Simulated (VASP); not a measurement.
# CsCl (Fm-3m) in VASP: single point with r2SCAN

Aim: the single point of CsCl with r2SCAN.

Program: VASP 6.6.1. These are calculated values, not measurements. Logs are shortened: lines on timing, memory, paths and dates and some standing lists are left out, and cuts for length are marked.

**1. The cell of the first run**

Symmetry: Fm-3m, No. 225, cubic system. Conventional cell: a = 7.020 Å, b = 7.020 Å, c = 7.020 Å, α = 90.00°, β = 90.00°, γ = 90.00°. Within 4.6 Å of Cs (site symmetry m-3m) lie 6 Cl at 3.51 Å. Cl (site symmetry m-3m) has 6 Cs at 3.51 Å within 4.6 Å.

**2. Single point, r2SCAN**

POSCAR

```
CsCl
1.0
    0.0000000000      3.5100000000      3.5100000000
    3.5100000000      0.0000000000      3.5100000000
    3.5100000000      3.5100000000      0.0000000000
Cs Cl
1 1
Direct
    0.0000000000      0.0000000000      0.0000000000
    0.5000000000      0.5000000000      0.5000000000
```

INCAR.step1

```
PREC = Accurate
ENCUT = 550
ISMEAR = 0
SIGMA = 0.1
LREAL = F
LASPH = T
NELM = 120
NBANDS = 15
GGA = PE
ALGO = Normal
EDIFF = 1E-5
LWAVE = T
LCHARG = F
GGA_COMPAT = F
```

INCAR.step2

```
PREC = Accurate
ENCUT = 550
EDIFF = 1E-6
ISMEAR = 0
SIGMA = 0.1
LREAL = F
LASPH = T
NELM = 120
ALGO = Normal
ISIF = 2
LWAVE = F
LCHARG = F
METAGGA = R2SCAN
LMIXTAU = T
NBANDS = 15
ISTART = 1
GGA_COMPAT = F
```

KPOINTS

```
Automatic mesh
0
Gamma
  4 4 4
```

Potentials or basis: VASP PAW PBE potentials, release 64 (Cs_sv, Cl).

The run is started by

```
$ cat potpaw_PBE.64/Cs_sv/POTCAR potpaw_PBE.64/Cl/POTCAR > POTCAR
$ cp INCAR.step1 INCAR
$ mpirun -np 1 vasp_std > vasp.out
$ cp INCAR.step2 INCAR
$ mpirun -np 1 vasp_std > vasp.out
```

OUTCAR:

```text
PREC = Accurate
   ENCUT = 550
   EDIFF = 1E-6
   ISMEAR = 0
   LREAL = F
   LASPH = T
   NELM = 120
   ISIF = 2
   METAGGA = R2SCAN
   ISTART = 1

 ion  position               nearest neighbor table
   1  0.000  0.000  0.000-
   2  0.500  0.500  0.500-

  LATTYP: Found a face centered cubic cell.
 ALAT       =     7.0200000000

  Lattice vectors:

 A1 = (   0.0000000000,   3.5100000000,   3.5100000000)
 A2 = (   3.5100000000,   0.0000000000,   3.5100000000)
 A3 = (   3.5100000000,   3.5100000000,   0.0000000000)

Analysis of symmetry for initial positions (statically):
=====================================================================
 Subroutine PRICEL returns:
 Original cell was already a primitive cell.

 Routine SETGRP: Setting up the symmetry group for a
 face centered cubic supercell.

 Subroutine GETGRP returns: Found 48 space group operations
 (whereof 48 operations were pure point group operations)
 out of a pool of 48 trial point group operations.

The static configuration has the point symmetry O_h .

Analysis of symmetry for dynamics (positions and initial velocities):
=====================================================================
 Subroutine PRICEL returns:
 Original cell was already a primitive cell.

 Routine SETGRP: Setting up the symmetry group for a
 face centered cubic supercell.

 Subroutine GETGRP returns: Found 48 space group operations
 (whereof 48 operations were pure point group operations)
 out of a pool of 48 trial point group operations.

The dynamic configuration has the point symmetry O_h .

 Subroutine INISYM returns: Found 48 space group operations
 (whereof 48 operations are pure point group operations),
 and found     1 'primitive' translations

----------------------------------------------------------------------------------------

                                     Primitive cell

  volume of cell :      86.4871

  direct lattice vectors                    reciprocal lattice vectors
     0.000000000  3.510000000  3.510000000    -0.142450142  0.142450142  0.142450142
     3.510000000  0.000000000  3.510000000     0.142450142 -0.142450142  0.142450142
     3.510000000  3.510000000  0.000000000     0.142450142  0.142450142 -0.142450142

  length of vectors
     4.963889604  4.963889604  4.963889604     0.246730884  0.246730884  0.246730884

  position of ions in fractional coordinates (direct lattice)
     0.000000000  0.000000000  0.000000000
     0.500000000  0.500000000  0.500000000

  ion indices of the primitive-cell ions
   primitive index   ion index
                 1           1
                 2           2

----------------------------------------------------------------------------------------

 KPOINTS: Automatic mesh

Automatic generation of k-mesh.
 Grid dimensions read from file:
 generate k-points for:    4    4    4

 Generating k-lattice:

  Cartesian coordinates                     Fractional coordinates (reciprocal lattice)
    -0.035612536  0.035612536  0.035612536     0.250000000  0.000000000  0.000000000
     0.035612536 -0.035612536  0.035612536     0.000000000  0.250000000  0.000000000
     0.035612536  0.035612536 -0.035612536     0.000000000  0.000000000  0.250000000

  Length of vectors
     0.061682721  0.061682721  0.061682721

  Shift w.r.t. Gamma in fractional coordinates (k-lattice)
     0.000000000  0.000000000  0.000000000

 Subroutine IBZKPT returns following result:
 ===========================================

 Found      8 irreducible k-points:

 Following reciprocal coordinates:
            Coordinates               Weight
  0.000000  0.000000  0.000000      1.000000
  0.250000  0.000000  0.000000      8.000000
  0.500000  0.000000  0.000000      4.000000
  0.250000  0.250000  0.000000      6.000000
  0.500000  0.250000  0.000000     24.000000
 -0.250000  0.250000  0.000000     12.000000
  0.500000  0.500000  0.000000      3.000000
 -0.250000  0.500000  0.250000      6.000000
   k-points           NKPTS =      8   k-points in BZ     NKDIM =      8   number of bands    NBANDS=     15
   number of dos      NEDOS =    301   number of ions     NIONS =      2
   total plane-waves  NPLWV =  64000
   dimension x,y,z NGX =    40 NGY =   40 NGZ =   40
   dimension x,y,z NGXF=    80 NGYF=   80 NGZF=   80
   ions per type =               1   1
   NGX,Y,Z   is equivalent  to a cutoff of  13.40, 13.40, 13.40 a.u.
   NGXF,Y,Z  is equivalent  to a cutoff of  26.79, 26.79, 26.79 a.u.
 SYSTEM =  unknown system
   PREC   = accura    normal or accurate (medium, high low for compatibility)
   ISTART =      1    job   : 0-new  1-cont  2-samecut
   ICHARG =      0    charge: 1-file 2-atom 10-const
   ISPIN  =      1    spin polarized calculation?
   LNONCOLLINEAR =      F non collinear calculations
   LSORBIT =      F    spin-orbit coupling
   LASPH  =      T    aspherical Exc in radial PAW
   ENCUT  =  550.0 eV  40.42 Ry    6.36 a.u.   9.49  9.49  9.49*2*pi/ulx,y,z
   NELM   =    120;   NELMIN=  2; NELMDL=  0     # of ELM steps
   EDIFF  = 0.1E-05   stopping-criterion for ELM
   LREAL  =      F    real-space projection
   EDIFFG = 0.1E-04   stopping-criterion for IOM
   NSW    =      0    number of steps for IOM
   IBRION =     -1    ionic relax: 0-MD 1-quasi-New 2-CG
   NFREE  =      0    steps in history (QN), initial steepest desc. (CG)
   ISIF   =      2    stress and relaxation
   ISYM   =      2    0-nonsym 1-usesym 2-fastsym
   POTIM  = 0.5000    time-step for ionic-motion
   TEBEG  =    0.0;   TEEND  =   0.0 temperature during run
   PSTRESS=    0.0 pullay stress
   NELECT =      16.0000    total number of electrons
   NUPDOWN=      -1.0000    fix difference up-down
   EMIN   =  10.00;   EMAX   =-10.00  energy-range for DOS
   EFERMI =   0.00;   METHOD = LEGACY
   ISMEAR =     0;   SIGMA  =   0.10  broadening in eV -4-tet -1-fermi 0-gaus
   EFERMI_NEDOS =   21; number of points for ismear=-14 and -15
   IALGO  =     38    algorithm
   IMIX   =      4    mixing-type and parameters
     AMIX     =   0.40;   BMIX     =  1.00
     AMIX_MAG =   1.60;   BMIX_MAG =  1.00
  volume/ion in A,a.u.               =      43.24       291.82
  Fermi-wavevector in a.u.,A,eV,Ry     =   0.932820  1.762774 11.839145  0.870153
  Thomas-Fermi vector in A             =   2.059457
   LORBIT       =      0    0 simple, 1 ext, 2 COOP (PROOUT), +10 PAW based schemes
   METAGGA = R2SCAN    functional components
   LHFCALC =     F    Hartree Fock is set to
   AEXX    =    0.0000 exact exchange contribution
   IVDW    =     0    specifies the selected vdW correction
   LEPSILON=     F    determine dielectric tensor
   LRPA    =     F    only Hartree local field effects (RPA)
 non-spin polarized calculation
 Gauss-broadening in eV      SIGMA  =   0.10
  energy-cutoff  :      550.00
  volume of cell :       86.49
 maximum number of plane-waves:      2637
 NGX is ok and might be reduce to    40
   NGX = 19   NGY = 19   NGZ = 19

 number of electron      16.0000000 magnetization

 Free energy of the ion-electron system (eV)
  ---------------------------------------------------
  ext. energy  EPLUGINS =         0.00000000
  ---------------------------------------------------
  free energy    TOTEN  =       -35.51845309 eV

  energy without entropy =      -35.51845309  energy(sigma->0) =      -35.51845309

 E-fermi :  -1.4448     XC(G=0):  -7.5873

 val. band max:       -1.9717008226   @ k =   0.5000   0.5000   0.0000
 cond. band min:       3.4827305511   @ k =   0.0000   0.0000   0.0000
 fundamental gap:      5.4544313737
 Fermi energy:        -1.4447655360

 k-point     1 :       0.0000    0.0000    0.0000
  band No.  band energies     occupation
      1     -21.4140      2.00000
      2     -14.3994      2.00000
      3      -7.7584      2.00000
      4      -7.7584      2.00000
      5      -7.7584      2.00000
      6      -1.9913      2.00000
      7      -1.9913      2.00000
      8      -1.9913      2.00000
      9       3.4827      0.00000
     10       5.6031      0.00000
     11       5.6031      0.00000
     12       5.6031      0.00000
     13       6.6876      0.00000
     14       6.6876      0.00000
     15       9.0851      0.00000

 k-point     2 :       0.2500    0.0000    0.0000
  band No.  band energies     occupation
      1     -21.3963      2.00000
      2     -14.4297      2.00000
      3      -7.8120      2.00000
      4      -7.7636      2.00000
      5      -7.7636      2.00000
      6      -2.3198      2.00000
      7      -2.1642      2.00000
      8      -2.1642      2.00000
      9       4.6226      0.00000
     10       5.4154      0.00000
     11       6.2797      0.00000
     12       6.2797      0.00000
     13       7.5293      0.00000
     14       7.5293      0.00000
     15      10.8598      0.00000

 k-point     3 :       0.5000    0.0000    0.0000
  band No.  band energies     occupation
      1     -21.3785      2.00000
      2     -14.4601      2.00000
      3      -7.8655      2.00000
      4      -7.7685      2.00000
      5      -7.7685      2.00000
      6      -2.5915      2.00000
      7      -2.3255      2.00000
      8      -2.3255      2.00000
      9       5.4243      0.00000
     10       6.2395      0.00000
     11       7.3556      0.00000
     12       7.3556      0.00000
     13       9.3279      0.00000
     14       9.3279      0.00000
     15       9.6050      0.00000

 k-point     4 :       0.2500    0.2500    0.0000
  band No.  band energies     occupation
      1     -21.3913      2.00000
      2     -14.4218      2.00000
      3      -7.8395      2.00000
      4      -7.8395      2.00000
      5      -7.8292      2.00000
      6      -2.3854      2.00000
      7      -1.9981      2.00000
      8      -1.9981      2.00000
      9       4.5687      0.00000
     10       4.6845      0.00000
     11       6.9855      0.00000
     12       6.9855      0.00000
     13       7.1397      0.00000
     14       7.9648      0.00000
     15      11.5142      0.00000

 k-point     5 :       0.5000    0.2500    0.0000
  band No.  band energies     occupation
      1     -21.3744      2.00000
      2     -14.4340      2.00000
      3      -7.9944      2.00000
      4      -7.8762      2.00000
      5      -7.8464      2.00000
      6      -2.2802      2.00000
      7      -2.1527      2.00000
      8      -2.1482      2.00000
      9       4.7883      0.00000
     10       5.9690      0.00000
     11       7.2201      0.00000
     12       7.8181      0.00000
     13       8.5247      0.00000
     14       8.7684      0.00000
     15       9.2459      0.00000

 k-point     6 :      -0.2500    0.2500    0.0000
  band No.  band energies     occupation
      1     -21.3795      2.00000
      2     -14.4419      2.00000
      3      -7.9433      2.00000
      4      -7.8363      2.00000
      5      -7.7705      2.00000
      6      -2.4793      2.00000
      7      -2.3059      2.00000
      8      -2.0176      2.00000
      9       5.4164      0.00000
     10       5.4667      0.00000
     11       6.8865      0.00000
     12       6.9717      0.00000
     13       8.6613      0.00000
     14       8.7503      0.00000
     15       9.5547      0.00000

 k-point     7 :       0.5000    0.5000    0.0000
  band No.  band energies     occupation
      1     -21.3703      2.00000
      2     -14.4077      2.00000
      3      -8.1665      2.00000
      4      -7.9206      2.00000
      5      -7.9206      2.00000
      6      -1.9851      2.00000
      7      -1.9717      2.00000
      8      -1.9717      2.00000
      9       3.9456      0.00000
     10       6.1047      0.00000
     11       7.6107      0.00000
     12       7.7389      0.00000
     13       8.6839      0.00000
     14       8.8847      0.00000
     15       8.8847      0.00000

 k-point     8 :      -0.2500    0.5000    0.2500
  band No.  band energies     occupation
      1     -21.3694      2.00000
      2     -14.4257      2.00000
      3      -8.0454      2.00000
      4      -8.0454      2.00000
      5      -7.7825      2.00000
      6      -2.3575      2.00000
      7      -1.9992      2.00000
      8      -1.9992      2.00000
      9       5.3379      0.00000
     10       5.3379      0.00000
     11       6.8061      0.00000
     12       8.1197      0.00000
     13       8.8230      0.00000
     14       8.9135      0.00000
     15      10.3988      0.00000

------------------------ aborting loop because EDIFF is reached ----------------------------------------

  FORCE on cell =-STRESS in cart. coord.  units (eV):
  Direction    XX          YY          ZZ          XY          YZ          ZX
  --------------------------------------------------------------------------------------
  -------------------------------------------------------------------------------------
  Total       -0.0324480     -0.0324480     -0.0324480      0.0000000      0.0000000     -0.0000000
  in kB       -0.6011013     -0.6011013     -0.6011013      0.0000000      0.0000000     -0.0000000
  external PRESSURE =      -0.6011013 kB  Pullay stress =       0.0000000 kB

 VOLUME and BASIS-vectors are now :
 -----------------------------------------------------------------------------
  energy-cutoff  :      550.00
  volume of cell :       86.49
      direct lattice vectors                 reciprocal lattice vectors
     0.000000000  3.510000000  3.510000000    -0.142450142  0.142450142  0.142450142
     3.510000000  0.000000000  3.510000000     0.142450142 -0.142450142  0.142450142
     3.510000000  3.510000000  0.000000000     0.142450142  0.142450142 -0.142450142

 POSITION                                       TOTAL-FORCE (eV/Angst)
 -----------------------------------------------------------------------------------
      0.00000      0.00000      0.00000        -0.000000     -0.000000     -0.000000
      3.51000      3.51000      3.51000         0.000000      0.000000      0.000000
 -----------------------------------------------------------------------------------
    total drift:                                0.000000     -0.000000      0.000000

  FREE ENERGIE OF THE ION-ELECTRON SYSTEM (eV)
  ---------------------------------------------------
  free  energy   TOTEN  =       -35.5184530882 eV

  energy  without entropy=      -35.5184530882  energy(sigma->0) =      -35.51845309
```

Wall time 94 s (1 thread of Intel Xeon 8259CL, shared host); peak memory 0.26 GiB.

Results:

```
Free energy            : -35.5185 eV
Pressure               : -0.1 GPa
Band gap on the k mesh : 5.45 eV (least direct gap 5.47 eV)
```

Caveat: the PAW data sets were made with another functional, which shifts forces and pressure a little; spin-orbit coupling is left out, which moves the levels of the heavy elements. A k mesh can miss the band edges.
